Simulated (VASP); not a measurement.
A run of VASP 6.6.1 is set up as follows.

The input INCAR:

```
SYSTEM = Zr5N
PREC = Accurate ; ENCUT = 520
EDIFF = 1E-7 ; ISMEAR = 0
SIGMA = 0.1 ; LREAL = .FALSE.
LASPH = .TRUE. ; NELM = 60
ALGO = Normal ; ISIF = 2
LWAVE = .FALSE. ; LCHARG = .FALSE.
GGA = PE ; NBANDS = 42
```

Contents of KPOINTS:

```
regular mesh
0
G
  6 6 4
  0 0 0
```

POSCAR

```
Zr5N
1.0
    5.2091114500      0.0000000000      0.0000000000
   -2.6045557200      4.5112228500      0.0000000000
    0.0000000000      0.0000000000      4.1099724500
Zr N
5 1
Direct
    0.0000000000      0.5000000000      0.5000000000
    0.3333333300      0.6666666700      0.0000000000
    0.6666666700      0.3333333300      0.0000000000
    0.5000000000      0.0000000000      0.5000000000
    0.5000000000      0.5000000000      0.5000000000
    0.0000000000      0.0000000000      0.0000000000
```

Potentials or basis: VASP PAW PBE potentials, release 64 (Zr_sv, N).

Run with:

```bash
$ cat potpaw_PBE.64/Zr_sv/POTCAR potpaw_PBE.64/N/POTCAR > POTCAR
$ mpirun -np 1 vasp_std > vasp.out
```

Task: Predict the band gap on the k mesh.

Result: Zero (an odd number of electrons rules out a gap without spin polarisation).

Task: What does it give for the pressure?

Result: 50.6 GPa.

Stress tensor (GPa, compression positive):
```
42.94  0.00  0.00
 0.00 42.94  0.00
 0.00  0.00 66.00
```

Caveat: the k points lie up to 0.38 Å⁻¹ apart, too coarse for converged energies and pressures of a metal.

The PBE single point behind this (6 atoms in its input) took 60 s (wall time) on one MPI rank of AMD EPYC 9R45 (Zen 5). The host was shared, so the time is rough.
